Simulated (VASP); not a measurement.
# WSe2 in VASP: single point with PBEsol+D3(BJ)

Aim: the single point of WSe2 with PBEsol+D3(BJ).

Everything below comes from runs of VASP 6.6.1. Logs are shortened: lines on timing, memory, paths and dates and some standing lists are left out, and cuts for length are marked.

## 1. The cell of the first run

The cell holds a slab with vacuum, 3 atoms: a = 3.211 Å, b = 3.211 Å, c = 24.760 Å, α = 90.00°, β = 90.00°, γ = 120.00°.

## 2. Single point, PBEsol+D3(BJ)

INCAR reads:

```
PREC = Accurate
ENCUT = 400
EDIFF = 1E-6
ISMEAR = 0
SIGMA = 0.04
LREAL = False
LASPH = True
NELM = 120
ALGO = Normal
ISIF = 2
LWAVE = False
LCHARG = False
LDIPOL = True
IDIPOL = 3
DIPOL = 0.5 0.5 0.378
GGA = PS
IVDW = 12
NBANDS = 20
GGA_COMPAT = False
NELMDL = -8
```

KPOINTS reads:

```
Automatic mesh
0
Gamma
  12 12 1
```

POSCAR reads:

```
WSe2
1.0
    3.2108863890      0.0000000000      0.0000000000
   -1.6054431945      2.7807091815      0.0000000000
    0.0000000000      0.0000000000     24.7600000000
Se W
2 1
Direct
    0.6666666667      0.3333333333      0.3098737783
    0.6666666667      0.3333333333      0.4463334259
    0.3333333333      0.6666666667      0.3782193866
```

Potentials or basis: VASP PAW PBE potentials, release 64 (Se, W_sv).

Launch:

```console
$ cat potpaw_PBE.64/Se/POTCAR potpaw_PBE.64/W_sv/POTCAR > POTCAR
$ mpirun -np 1 vasp_std > vasp.out
```

OUTCAR:

```text
PREC = Accurate
   ENCUT = 400
   EDIFF = 1E-6
   ISMEAR = 0
   LREAL = False
   LASPH = True
   NELM = 120
   ISIF = 2
   GGA = PS
   IVDW = 12
   NELMDL = -8
 IVDW          = 12

 ion  position               nearest neighbor table
   1  0.667  0.333  0.310-   3 2.51   3 2.51   3 2.51
   2  0.667  0.333  0.446-   3 2.51   3 2.51   3 2.51
   3  0.333  0.667  0.378-   2 2.51   2 2.51   2 2.51   1 2.51   1 2.51   1 2.51

  LATTYP: Found a hexagonal cell.
 ALAT       =     3.2108863890
 C/A-ratio  =     7.7112662986

  Lattice vectors:

 A1 = (   3.2108863890,   0.0000000000,   0.0000000000)
 A2 = (  -1.6054431945,   2.7807091815,   0.0000000000)
 A3 = (   0.0000000000,   0.0000000000,  24.7600000000)

Analysis of symmetry for initial positions (statically):
=====================================================================
 Subroutine PRICEL returns:
 Original cell was already a primitive cell.

 Routine SETGRP: Setting up the symmetry group for a
 hexagonal supercell.

 Subroutine GETGRP returns: Found  6 space group operations
 (whereof  6 operations were pure point group operations)
 out of a pool of 24 trial point group operations.

The static configuration has the point symmetry C_3v.

Analysis of symmetry for dynamics (positions and initial velocities):
=====================================================================
 Subroutine PRICEL returns:
 Original cell was already a primitive cell.

 Routine SETGRP: Setting up the symmetry group for a
 hexagonal supercell.

 Subroutine GETGRP returns: Found  6 space group operations
 (whereof  6 operations were pure point group operations)
 out of a pool of 24 trial point group operations.

The dynamic configuration has the point symmetry C_3v.

 Subroutine INISYM returns: Found  6 space group operations
 (whereof  6 operations are pure point group operations),
 and found     1 'primitive' translations

----------------------------------------------------------------------------------------

                                     Primitive cell

  volume of cell :     221.0707

  direct lattice vectors                    reciprocal lattice vectors
     3.210886389  0.000000000  0.000000000     0.311440481  0.179810245  0.000000000
    -1.605443195  2.780709181  0.000000000     0.000000000  0.359620491  0.000000000
     0.000000000  0.000000000 24.760000000     0.000000000  0.000000000  0.040387722

  length of vectors
     3.210886389  3.210886389 24.760000000     0.359620491  0.359620491  0.040387722

  position of ions in fractional coordinates (direct lattice)
     0.666666667  0.333333333  0.309873778
     0.666666667  0.333333333  0.446333426
     0.333333333  0.666666667  0.378219387

  ion indices of the primitive-cell ions
   primitive index   ion index
                 1           1
                 2           2
                 3           3

----------------------------------------------------------------------------------------

 KPOINTS: Automatic mesh

Automatic generation of k-mesh.
 Grid dimensions read from file:
 generate k-points for:   12   12    1

 Generating k-lattice:

  Cartesian coordinates                     Fractional coordinates (reciprocal lattice)
     0.025953373  0.014984187  0.000000000     0.083333333  0.000000000  0.000000000
     0.000000000  0.029968374  0.000000000     0.000000000  0.083333333  0.000000000
     0.000000000  0.000000000  0.040387722     0.000000000  0.000000000  1.000000000

  Length of vectors
     0.029968374  0.029968374  0.040387722

  Shift w.r.t. Gamma in fractional coordinates (k-lattice)
     0.000000000  0.000000000  0.000000000

 Subroutine IBZKPT returns following result:
 ===========================================

 Found     19 irreducible k-points:

 Following reciprocal coordinates:
            Coordinates               Weight
  0.000000  0.000000  0.000000      1.000000
  0.083333  0.000000  0.000000      6.000000
  0.166667  0.000000  0.000000      6.000000
  0.250000  0.000000  0.000000      6.000000
  0.333333  0.000000  0.000000      6.000000
  0.416667  0.000000  0.000000      6.000000
[... 11 lines left out ...]
  0.333333  0.250000  0.000000     12.000000
  0.333333  0.333333  0.000000      2.000000
   k-points           NKPTS =     19   k-points in BZ     NKDIM =     19   number of bands    NBANDS=     20
   number of dos      NEDOS =    301   number of ions     NIONS =      3
   total plane-waves  NPLWV =  93312
   dimension x,y,z NGX =    24 NGY =   24 NGZ =  162
   dimension x,y,z NGXF=    48 NGYF=   48 NGZF=  324
   ions per type =               2   1
   NGX,Y,Z   is equivalent  to a cutoff of  12.43, 12.43, 10.88 a.u.
   NGXF,Y,Z  is equivalent  to a cutoff of  24.85, 24.85, 21.75 a.u.
 SYSTEM =  unknown system
   PREC   = accura    normal or accurate (medium, high low for compatibility)
   ISTART =      0    job   : 0-new  1-cont  2-samecut
   ICHARG =      2    charge: 1-file 2-atom 10-const
   ISPIN  =      1    spin polarized calculation?
   LNONCOLLINEAR =      F non collinear calculations
   LSORBIT =      F    spin-orbit coupling
   LASPH  =      T    aspherical Exc in radial PAW
   ENCUT  =  400.0 eV  29.40 Ry    5.42 a.u.   5.24  5.24 40.38*2*pi/ulx,y,z
   NELM   =    120;   NELMIN=  2; NELMDL= -8     # of ELM steps
   EDIFF  = 0.1E-05   stopping-criterion for ELM
   LREAL  =      F    real-space projection
   EDIFFG = 0.1E-04   stopping-criterion for IOM
   NSW    =      0    number of steps for IOM
   IBRION =     -1    ionic relax: 0-MD 1-quasi-New 2-CG
   NFREE  =      0    steps in history (QN), initial steepest desc. (CG)
   ISIF   =      2    stress and relaxation
   ISYM   =      2    0-nonsym 1-usesym 2-fastsym
   POTIM  = 0.5000    time-step for ionic-motion
   TEBEG  =    0.0;   TEEND  =   0.0 temperature during run
   PSTRESS=    0.0 pullay stress
   NELECT =      26.0000    total number of electrons
   NUPDOWN=      -1.0000    fix difference up-down
   EMIN   =  10.00;   EMAX   =-10.00  energy-range for DOS
   EFERMI =   0.00;   METHOD = LEGACY
   ISMEAR =     0;   SIGMA  =   0.04  broadening in eV -4-tet -1-fermi 0-gaus
   EFERMI_NEDOS =   21; number of points for ismear=-14 and -15
   IALGO  =     38    algorithm
   IMIX   =      4    mixing-type and parameters
     AMIX     =   0.40;   BMIX     =  1.00
     AMIX_MAG =   1.60;   BMIX_MAG =  1.00
  volume/ion in A,a.u.               =      73.69       497.29
  Fermi-wavevector in a.u.,A,eV,Ry     =   0.802088  1.515727  8.753251  0.643346
  Thomas-Fermi vector in A             =   1.909699
   LORBIT       =      0    0 simple, 1 ext, 2 COOP (PROOUT), +10 PAW based schemes
   GGA     = PS    functional components
   LHFCALC =     F    Hartree Fock is set to
   AEXX    =    0.0000 exact exchange contribution
   IVDW    =    12    specifies the selected vdW correction
   LEPSILON=     F    determine dielectric tensor
   LRPA    =     F    only Hartree local field effects (RPA)
 non-spin polarized calculation
 Gauss-broadening in eV      SIGMA  =   0.04
  energy-cutoff  :      400.00
  volume of cell :      221.07
 maximum number of plane-waves:      4040
 NGX is ok and might be reduce to    24
   NGX = 11   NGY = 11   NGZ = 81

 dipolmoment           0.000000      0.000000     -0.000000 electrons x Angstroem

 number of electron      26.0000007 magnetization

 dipolmoment           0.000000      0.000000      0.000266 electrons x Angstroem

 Free energy of the ion-electron system (eV)
  ---------------------------------------------------
  ext. energy  EPLUGINS =         0.00000000
  ---------------------------------------------------
  free energy    TOTEN  =       -23.19939859 eV

  energy without entropy =      -23.19939859  energy(sigma->0) =      -23.19939859

 E-fermi :  -1.8664     XC(G=0):  -3.3400

 val. band max:       -2.0833680980   @ k =   0.3333   0.3333   0.0000
 cond. band min:      -0.4765050740   @ k =   0.1667   0.1667   0.0000
 fundamental gap:      1.6068630240
 Fermi energy:        -1.8663691759

 k-point     1 :       0.0000    0.0000    0.0000
  band No.  band energies     occupation
      1     -75.9507      2.00000
      2     -40.2641      2.00000
      3     -40.0486      2.00000
      4     -40.0486      2.00000
      5     -17.1824      2.00000
      6     -15.8862      2.00000
[... 12 lines left out ...]
     19       2.6880      0.00000
     20       3.1033      0.00000

 k-point     2 :       0.0833    0.0000    0.0000
  band No.  band energies     occupation
      1     -75.9497      2.00000
      2     -40.2601      2.00000
      3     -40.0694      2.00000
      4     -40.0534      2.00000
      5     -17.0660      2.00000
      6     -15.8257      2.00000
[... 12 lines left out ...]
     19       2.8350      0.00000
     20       3.2906      0.00000

 k-point     3 :       0.1667    0.0000    0.0000
  band No.  band energies     occupation
      1     -75.9470      2.00000
      2     -40.2492      2.00000
      3     -40.1259      2.00000
      4     -40.0666      2.00000
      5     -16.7310      2.00000
      6     -15.6518      2.00000
[... 12 lines left out ...]
     19       3.2505      0.00000
     20       3.7140      0.00000

 k-point     4 :       0.2500    0.0000    0.0000
  band No.  band energies     occupation
      1     -75.9433      2.00000
      2     -40.2342      2.00000
      3     -40.2021      2.00000
      4     -40.0845      2.00000
      5     -16.2228      2.00000
      6     -15.3904      2.00000
[... 12 lines left out ...]
     19       3.8922      0.00000
     20       4.3423      0.00000

 k-point     5 :       0.3333    0.0000    0.0000
  band No.  band energies     occupation
      1     -75.9395      2.00000
      2     -40.2773      2.00000
      3     -40.2192      2.00000
      4     -40.1024      2.00000
      5     -15.6293      2.00000
      6     -15.0932      2.00000
[... 12 lines left out ...]
     19       4.6069      0.00000
     20       4.7117      0.00000

 k-point     6 :       0.4167    0.0000    0.0000
  band No.  band energies     occupation
      1     -75.9368      2.00000
      2     -40.3317      2.00000
      3     -40.2082      2.00000
      4     -40.1155      2.00000
      5     -15.1075      2.00000
      6     -14.8448      2.00000
[... 12 lines left out ...]
     19       4.8802      0.00000
     20       4.9064      0.00000

 k-point     7 :       0.5000    0.0000    0.0000
  band No.  band energies     occupation
      1     -75.9358      2.00000
      2     -40.3515      2.00000
      3     -40.2041      2.00000
      4     -40.1202      2.00000
      5     -14.8880      2.00000
      6     -14.7453      2.00000
[... 12 lines left out ...]
     19       5.0102      0.00000
     20       5.1137      0.00000
[... 162 lines left out ...]
 k-point    15 :       0.3333    0.1667    0.0000
  band No.  band energies     occupation
      1     -75.9358      2.00000
      2     -40.3136      2.00000
      3     -40.2042      2.00000
      4     -40.1594      2.00000
      5     -14.9275      2.00000
      6     -14.7398      2.00000
[... 12 lines left out ...]
     19       5.5927      0.00000
     20       5.8258      0.00000

 k-point    16 :       0.4167    0.1667    0.0000
  band No.  band energies     occupation
      1     -75.9349      2.00000
      2     -40.3268      2.00000
      3     -40.2007      2.00000
      4     -40.1677      2.00000
      5     -14.7339      2.00000
      6     -14.6477      2.00000
[... 12 lines left out ...]
     19       6.0536      0.00000
     20       6.3221      0.00000

 k-point    17 :       0.2500    0.2500    0.0000
  band No.  band energies     occupation
      1     -75.9358      2.00000
      2     -40.2957      2.00000
      3     -40.2042      2.00000
      4     -40.1778      2.00000
      5     -14.9403      2.00000
      6     -14.7379      2.00000
[... 12 lines left out ...]
     19       5.4713      0.00000
     20       5.8513      0.00000

 k-point    18 :       0.3333    0.2500    0.0000
  band No.  band energies     occupation
      1     -75.9344      2.00000
      2     -40.2992      2.00000
      3     -40.2083      2.00000
      4     -40.1987      2.00000
      5     -14.6448      2.00000
      6     -14.5885      2.00000
[... 12 lines left out ...]
     19       5.2188      0.00000
     20       6.4283      0.00000

 k-point    19 :       0.3333    0.3333    0.0000
  band No.  band energies     occupation
      1     -75.9339      2.00000
      2     -40.2749      2.00000
      3     -40.2454      2.00000
      4     -40.1967      2.00000
      5     -14.5407      2.00000
      6     -14.5265      2.00000
[... 12 lines left out ...]
     19       4.6464      0.00000
     20       6.6482      0.00000

------------------------ aborting loop because EDIFF is reached ----------------------------------------

 vacuum level on the upper side and lower side of the slab       (xc-potential included)        -0.006        -0.011

 Edisp (eV)   -0.89170

 E8    (eV) :    -0.6218

  FORCE on cell =-STRESS in cart. coord.  units (eV):
  Direction    XX          YY          ZZ          XY          YZ          ZX
  --------------------------------------------------------------------------------------
  -------------------------------------------------------------------------------------
  Total       1.03638     1.03638     0.37288     0.00000     0.00000    -0.00000
  in kB       7.51098     7.51098     2.70237     0.00000     0.00000    -0.00000
  external pressure =        5.91 kB  Pullay stress =        0.00 kB

 VOLUME and BASIS-vectors are now :
 -----------------------------------------------------------------------------
  energy-cutoff  :      400.00
  volume of cell :      221.07
      direct lattice vectors                 reciprocal lattice vectors
     3.210886389  0.000000000  0.000000000     0.311440481  0.179810245  0.000000000
    -1.605443195  2.780709181  0.000000000     0.000000000  0.359620491  0.000000000
     0.000000000  0.000000000 24.760000000     0.000000000  0.000000000  0.040387722

 POSITION                                       TOTAL-FORCE (eV/Angst)
 -----------------------------------------------------------------------------------
      1.60544      0.92690      7.67247         0.000000      0.000000     -0.074994
      1.60544      0.92690     11.05122         0.000000     -0.000000      0.164973
     -0.00000      1.85381      9.36471        -0.000000      0.000000     -0.089980
 -----------------------------------------------------------------------------------
    total drift:                                0.000000     -0.000000     -0.000074

  FREE ENERGIE OF THE ION-ELECTRON SYSTEM (eV)
  ---------------------------------------------------
  free  energy   TOTEN  =       -24.0910940742 eV

  energy  without entropy=      -24.0910940742  energy(sigma->0) =      -24.09109407

 vacuum level on the upper side and lower side of the slab         2.994         2.989
```

Run time: 95 s. Hardware: 1 thread of Intel Xeon (Emerald Rapids), shared host; peak memory 0.32 GiB.

What came out:

- Free energy: -24.0911 eV
- Largest force: 0.165 eV/Å
- Band gap on the k mesh: 1.61 eV (least direct gap 1.94 eV)
- Dispersion energy per atom: -0.297 eV

Forces on the atoms (eV/Å):
```
Se   0.000  0.000 -0.075
Se   0.000  0.000  0.165
W    0.000  0.000 -0.090
```

Levels at points of the mesh, in eV from the valence-band top:
```
           k point  band 10  band 11  band 12  band 13  band 14  band 15  band 16  band 17
(0.00, 0.00, 0.00)    -2.23    -1.02    -1.02    -0.63     3.25     3.25     3.41     3.41
(0.50, 0.00, 0.00)    -2.96    -2.34    -1.08    -0.68     2.78     2.95     3.80     4.64
```

Caveat: the PAW data sets were made with another functional, which shifts forces and pressure a little; spin-orbit coupling is left out, which moves the levels of the heavy elements.
